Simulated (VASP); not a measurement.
# MoS2 (CdI2 type) (P-3m1) in VASP: a series of runs

MoS2 (CdI2 type) is run at these levels: PBE; tasks: single point, relaxation of cell and atoms.

Everything below comes from runs of VASP 6.6.1. Logs are shortened: lines on timing, memory, paths and dates and some standing lists are left out, and cuts for length are marked.

**1. The cell of the first run**

It takes space group P-3m1 (No. 164, trigonal). The conventional cell has a = 3.192 Å, b = 3.192 Å, c = 6.884 Å, α = 90.00°, β = 90.00°, γ = 120.00°. Within 3.2 Å of Mo (site symmetry -3m) lie 6 S at 2.43 Å and 6 Mo at 3.19 Å. S (site symmetry 3m) has 3 Mo at 2.43 Å and 6 S at 3.19 Å within 3.2 Å.

**2. Single point, PBE**

Contents of INCAR:

```
SYSTEM = MoS2
PREC = Accurate
ENCUT = 520
EDIFF = 1E-7
ISMEAR = -1
SIGMA = 0.03
LREAL = .False.
LASPH = .True.
NELM = 60
ALGO = Normal
ISIF = 2
LWAVE = .False.
LCHARG = .False.
GGA = PE
NBANDS = 20
```

Contents of KPOINTS:

```
regular mesh
0
Gamma
  11 11 6
  0 0 0
```

Contents of POSCAR:

```
MoS2
1.0
    3.1920441918      0.0000000000      0.0000000000
   -1.5960220959      2.7643913601      0.0000000000
    0.0000000000      0.0000000000      6.8836512172
Mo S
1 2
Direct
    0.0000000000      0.0000000000      0.0000000000
    0.3333333333      0.6666666667      0.2302442752
    0.6666666667      0.3333333333      0.7697557248
```

Potentials or basis: VASP PAW PBE potentials, release 64 (Mo_sv, S).

Run with:

```console
$ cat potpaw_PBE.64/Mo_sv/POTCAR potpaw_PBE.64/S/POTCAR > POTCAR
$ mpirun -np 1 vasp_std > vasp.out
```

OUTCAR:

```text
SYSTEM = MoS2
   PREC = Accurate
   ENCUT = 520
   EDIFF = 1E-7
   ISMEAR = -1
   LREAL = .False.
   LASPH = .True.
   NELM = 60
   ISIF = 2
   GGA = PE

 ion  position               nearest neighbor table
   1  0.000  0.000  0.000-   2 2.43   3 2.43   2 2.43   3 2.43   3 2.43   2 2.43
   2  0.333  0.667  0.230-   1 2.43   1 2.43   1 2.43
   3  0.667  0.333  0.770-   1 2.43   1 2.43   1 2.43

  LATTYP: Found a hexagonal cell.
 ALAT       =     3.1920441918
 C/A-ratio  =     2.1565024804

  Lattice vectors:

 A1 = (   3.1920441918,   0.0000000000,   0.0000000000)
 A2 = (  -1.5960220959,   2.7643913601,   0.0000000000)
 A3 = (   0.0000000000,   0.0000000000,   6.8836512172)

Analysis of symmetry for initial positions (statically):
=====================================================================
 Subroutine PRICEL returns:
 Original cell was already a primitive cell.

 Routine SETGRP: Setting up the symmetry group for a
 hexagonal supercell.

 Subroutine GETGRP returns: Found 12 space group operations
 (whereof 12 operations were pure point group operations)
 out of a pool of 24 trial point group operations.

The static configuration has the point symmetry D_3d.

Analysis of symmetry for dynamics (positions and initial velocities):
=====================================================================
 Subroutine PRICEL returns:
 Original cell was already a primitive cell.

 Routine SETGRP: Setting up the symmetry group for a
 hexagonal supercell.

 Subroutine GETGRP returns: Found 12 space group operations
 (whereof 12 operations were pure point group operations)
 out of a pool of 24 trial point group operations.

The dynamic configuration has the point symmetry D_3d.

 Subroutine INISYM returns: Found 12 space group operations
 (whereof 12 operations are pure point group operations),
 and found     1 'primitive' translations

----------------------------------------------------------------------------------------

                                     Primitive cell

  volume of cell :      60.7417

  direct lattice vectors                    reciprocal lattice vectors
     3.192044192  0.000000000  0.000000000     0.313278871  0.180871640  0.000000000
    -1.596022096  2.764391360  0.000000000     0.000000000  0.361743281  0.000000000
     0.000000000  0.000000000  6.883651217     0.000000000  0.000000000  0.145271741

  length of vectors
     3.192044192  3.192044192  6.883651217     0.361743281  0.361743281  0.145271741

[... 81 lines left out ...]
   NELM   =     60;   NELMIN=  2; NELMDL= -5     # of ELM steps
   EDIFF  = 0.1E-06   stopping-criterion for ELM
   LREAL  =      F    real-space projection
   EDIFFG = 0.1E-05   stopping-criterion for IOM
   NSW    =      0    number of steps for IOM
   IBRION =     -1    ionic relax: 0-MD 1-quasi-New 2-CG
   NFREE  =      0    steps in history (QN), initial steepest desc. (CG)
   ISIF   =      2    stress and relaxation
   ISYM   =      2    0-nonsym 1-usesym 2-fastsym
   POTIM  = 0.5000    time-step for ionic-motion
   TEBEG  =    0.0;   TEEND  =   0.0 temperature during run
   PSTRESS=    0.0 pullay stress
   NELECT =      26.0000    total number of electrons
   NUPDOWN=      -1.0000    fix difference up-down
   EMIN   =  10.00;   EMAX   =-10.00  energy-range for DOS
   EFERMI =   0.00;   METHOD = LEGACY
   ISMEAR =    -1;   SIGMA  =   0.03  broadening in eV -4-tet -1-fermi 0-gaus
   EFERMI_NEDOS =   21; number of points for ismear=-14 and -15
   IALGO  =     38    algorithm
   IMIX   =      4    mixing-type and parameters
     AMIX     =   0.40;   BMIX     =  1.00
     AMIX_MAG =   1.60;   BMIX_MAG =  1.00
  volume/ion in A,a.u.               =      20.25       136.64
  Fermi-wavevector in a.u.,A,eV,Ry     =   1.233778  2.331501 20.710883  1.522207
  Thomas-Fermi vector in A             =   2.368494
   LORBIT       =      0    0 simple, 1 ext, 2 COOP (PROOUT), +10 PAW based schemes
   GGA     = PE    functional components
   LHFCALC =     F    Hartree Fock is set to
   AEXX    =    0.0000 exact exchange contribution
   IVDW    =     0    specifies the selected vdW correction
   LEPSILON=     F    determine dielectric tensor
   LRPA    =     F    only Hartree local field effects (RPA)
 non-spin polarized calculation
  energy-cutoff  :      520.00
  volume of cell :       60.74
 maximum number of plane-waves:      1654
   NGX = 11   NGY = 11   NGZ = 25

 number of electron      26.0000000 magnetization

 Free energy of the ion-electron system (eV)
  ---------------------------------------------------
  ext. energy  EPLUGINS =         0.00000000
  ---------------------------------------------------
  free energy    TOTEN  =       -21.02171178 eV

  energy without entropy =      -21.01656813  energy(sigma->0) =      -21.01913995

 E-fermi :   6.2506     XC(G=0):  -9.9792

 val. band max:        6.2427050838   @ k =   0.2727   0.2727   0.5000
 cond. band min:       6.2584321207   @ k =   0.2727   0.2727   0.3333
 fundamental gap:      0.0157270369
 Fermi energy:         6.2505985043

 k-point     1 :       0.0000    0.0000    0.0000
  band No.  band energies     occupation
      1     -55.6268      2.00000
      2     -29.6687      2.00000
      3     -29.6019      2.00000
      4     -29.6019      2.00000
      5      -8.6190      2.00000
      6      -7.4023      2.00000
[... 541 lines left out ...]
     19      12.8621      0.00000
     20      13.6508      0.00000

 [... further k-points ...]

------------------------ aborting loop because EDIFF is reached ----------------------------------------

  FORCE on cell =-STRESS in cart. coord.  units (eV):
  Direction    XX          YY          ZZ          XY          YZ          ZX
  --------------------------------------------------------------------------------------
  -------------------------------------------------------------------------------------
  Total       -0.0348883     -0.0348883     -0.0300087      0.0000000     -0.0000000      0.0000000
  in kB       -0.9202448     -0.9202448     -0.7915358      0.0000000     -0.0000000      0.0000000
  external PRESSURE =      -0.8773418 kB  Pullay stress =       0.0000000 kB

 VOLUME and BASIS-vectors are now :
 -----------------------------------------------------------------------------
  energy-cutoff  :      520.00
  volume of cell :       60.74
      direct lattice vectors                 reciprocal lattice vectors
     3.192044192  0.000000000  0.000000000     0.313278871  0.180871640  0.000000000
    -1.596022096  2.764391360  0.000000000     0.000000000  0.361743281  0.000000000
     0.000000000  0.000000000  6.883651217     0.000000000  0.000000000  0.145271741

 POSITION                                       TOTAL-FORCE (eV/Angst)
 -----------------------------------------------------------------------------------
      0.00000      0.00000      0.00000        -0.000000      0.000000      0.000000
     -0.00000      1.84293      1.58492        -0.000000     -0.000000     -0.007081
      1.59602      0.92146      5.29873         0.000000      0.000000      0.007081
 -----------------------------------------------------------------------------------
    total drift:                                0.000000      0.000000      0.000000

  FREE ENERGIE OF THE ION-ELECTRON SYSTEM (eV)
  ---------------------------------------------------
  free  energy   TOTEN  =       -21.0217117778 eV

  energy  without entropy=      -21.0165681265  energy(sigma->0) =      -21.01913995
```

OSZICAR:

```text
N       E                     dE             d eps       ncg     rms          rms(c)
DAV:   1     0.187354601015E+03    0.18735E+03   -0.13326E+04  3384   0.121E+03
DAV:   2    -0.148096673922E+02   -0.20216E+03   -0.19701E+03  4156   0.312E+02
DAV:   3    -0.225774623248E+02   -0.77678E+01   -0.76893E+01  4200   0.573E+01
DAV:   4    -0.226801251676E+02   -0.10266E+00   -0.10251E+00  4136   0.686E+00
DAV:   5    -0.226820139877E+02   -0.18888E-02   -0.18886E-02  4236   0.888E-01    0.224E+01
DAV:   6    -0.216912540533E+02    0.99076E+00   -0.16741E+01  3492   0.216E+01    0.951E+00
DAV:   7    -0.212016935328E+02    0.48956E+00   -0.77632E+00  3464   0.140E+01    0.599E+00
DAV:   8    -0.210214745340E+02    0.18022E+00   -0.98128E-01  3688   0.535E+00    0.178E+00
DAV:   9    -0.210236136429E+02   -0.21391E-02   -0.36047E-02  3864   0.115E+00    0.673E-01
DAV:  10    -0.210218769186E+02    0.17367E-02   -0.20617E-02  3708   0.849E-01    0.181E-01
DAV:  11    -0.210217461087E+02    0.13081E-03   -0.99505E-04  3820   0.204E-01    0.756E-02
DAV:  12    -0.210216903072E+02    0.55802E-04   -0.18413E-04  3884   0.806E-02    0.413E-02
DAV:  13    -0.210217131056E+02   -0.22798E-04   -0.11756E-04  3504   0.643E-02    0.159E-02
DAV:  14    -0.210217115620E+02    0.15436E-05   -0.84448E-06  4000   0.179E-02    0.783E-03
DAV:  15    -0.210217118055E+02   -0.24341E-06   -0.30000E-06  3580   0.993E-03    0.241E-03
DAV:  16    -0.210217117778E+02    0.27695E-07   -0.30650E-07  3468   0.345E-03
   1 F= -.21021712E+02 E0= -.21019140E+02  d E =-.514365E-02
```

stdout:

```text
POSCAR found type information on POSCAR MoS
 POSCAR found :  2 types and       3 ions
 scaLAPACK will be used
 LDA part: xc-table for (Slater+PW92), standard interpolation
 POSCAR, INCAR and KPOINTS ok, starting setup
 FFT: planning ... GRIDC
 FFT: planning ... GRID_SOFT
 FFT: planning ... GRID
 WAVECAR not read
 entering main loop
```

Run time: 4.1 min. Hardware: 1 thread of AMD EPYC 7R13, shared host; peak memory 0.21 GiB.

What came out:

```yaml
Free_energy: -21.0217 eV
Pressure: -0.1 GPa
Largest_force: 0.007 eV/Å
Band_gap_on_the_k_mesh: zero (bands 13 and 14 overlap by 0.43 eV)
```

Forces in eV/Å, atoms in the order of the input:
```
Mo   0.000  0.000  0.000
S    0.000  0.000 -0.007
S    0.000  0.000  0.007
```

Levels at points of the mesh, in eV from the Fermi level:
```
           k point  band 9  band 10  band 11  band 12  band 13  band 14  band 15  band 16  band 17  band 18
(0.00, 0.00, 0.00)   -3.89    -2.47    -1.26    -0.96    -0.96    -0.27    -0.27     3.09     3.09     5.66
(0.00, 0.00, 0.50)   -3.88    -3.48    -0.96    -0.96    -0.61    -0.29    -0.29     3.14     3.14     5.89
```

Caveat: this functional lacks dispersion, which binds layers or chains, so the pressure and a relaxed spacing across them are unreliable.

**3. Relaxation of cell and atoms, PBE**

This run uses another cell than the first one, of 17.59 Å³/atom.

Contents of INCAR:

```
SYSTEM = MoS2
ALGO = Normal
EDIFF = 1E-6
EDIFFG = -0.005
ENCUT = 600
GGA = PE
IBRION = 2
ISIF = 3
ISMEAR = -1
LASPH = .True.
LCHARG = .False.
LREAL = .False.
LWAVE = .False.
NELM = 80
NSW = 100
PREC = Accurate
SIGMA = 0.03
```

Contents of KPOINTS:

```
k-points
0
Gamma
  11 11 6
  0 0 0
```

Contents of POSCAR:

```
MoS2
1.0
    3.3644899017      0.0000000000      0.0000000000
   -1.6822449509      2.9137337257      0.0000000000
    0.0000000000      0.0000000000      5.3831838427
Mo S
1 2
Direct
    0.0000000000      0.0000000000      0.0000000000
    0.3333333333      0.6666666667      0.2500000000
    0.6666666667      0.3333333333      0.7500000000
```

Potentials or basis: VASP PAW PBE potentials, release 64 (Mo_sv, S).

Run with:

```console
$ cat potpaw_PBE.64/Mo_sv/POTCAR potpaw_PBE.64/S/POTCAR > POTCAR
$ mpirun -np 1 vasp_std > vasp.out
```

Wall time 51 min (1 thread of AMD EPYC 7R13, shared host); peak memory 0.24 GiB.

It converged, with:

| Property | Result |
| --- | --- |
| Free energy | -21.0164 eV |
| Relaxed volume | 19.75 Å³/atom |
| Relaxed cell | a = 3.194 Å, b = 3.194 Å, c = 6.708 Å, α = 90.00°, β = 90.00°, γ = 120.00° |
| Space group after relaxing (to 0.1 Å) | P-3m1 (No. 164) |
| Energy gained by relaxing | 160.4 meV/atom |
| Ionic steps | 22 |
| Pressure after relaxing | 0.0 GPa |
| Band gap on the k mesh | zero (bands 13 and 14 overlap by 0.47 eV) |

Step by step:
```
step  energy change (eV)  largest force (eV/Å)  pressure (GPa)  volume (Å³)
   1              0.0000                2.0482           10.13        52.77
   2              0.0998                1.7452          -15.24        61.63
   3             -0.2538                0.0550           -4.19        56.61
   4             -0.3991                0.2749           -2.99        54.95
   5             -0.4273                0.4339           -2.28        54.01
   6             -0.4293                0.4987           -2.01        53.70
   7             -0.4178                0.3851            5.03        51.95
   8             -0.4389                0.1568            0.68        52.98
   9             -0.4439                0.1307            0.59        53.31
  10             -0.4560                0.0555            0.39        54.29
  11             -0.4686                0.0856            0.27        56.26
  12             -0.4617                0.3780            1.02        60.26
  13             -0.4683                0.2630            0.77        58.27
  14             -0.4727                0.1209           -0.19        58.88
  15             -0.4737                0.0462           -1.27        59.62
  16             -0.4739                0.0037           -1.01        59.43
  17             -0.4773                0.0035           -0.76        59.39
  18             -0.4813                0.0112            0.05        59.25
  19             -0.4813                0.0089           -0.07        59.27
  20             -0.4813                0.0090           -0.07        59.28
  21             -0.4813                0.0058            0.01        59.24
  22             -0.4813                0.0003           -0.01        59.25
```

Final structure:
```
CELL_PARAMETERS angstrom
3.19357 0.00000 0.00000
-1.59678 2.76571 0.00000
0.00000 0.00000 6.70847
ATOMIC_POSITIONS crystal
Mo 0.00000 0.00000 0.00000
S 0.33333 0.66667 0.23597
S 0.66667 0.33333 0.76403
```

Levels at points of the mesh, in eV from the Fermi level:
```
           k point  band 11  band 12  band 13  band 14  band 15  band 16
(0.00, 0.00, 0.00)    -1.28    -0.96    -0.96    -0.27    -0.27     3.09
(0.00, 0.00, 0.50)    -0.96    -0.96    -0.52    -0.30    -0.30     3.17
```

Caveat: a cell axis changed by over 15 % at a fixed basis, so the end point is rough; this functional lacks dispersion, which binds layers or chains, so the pressure and a relaxed spacing across them are unreliable.

The gap in the log of VASP goes by the Fermi energy; the results here count the filled bands.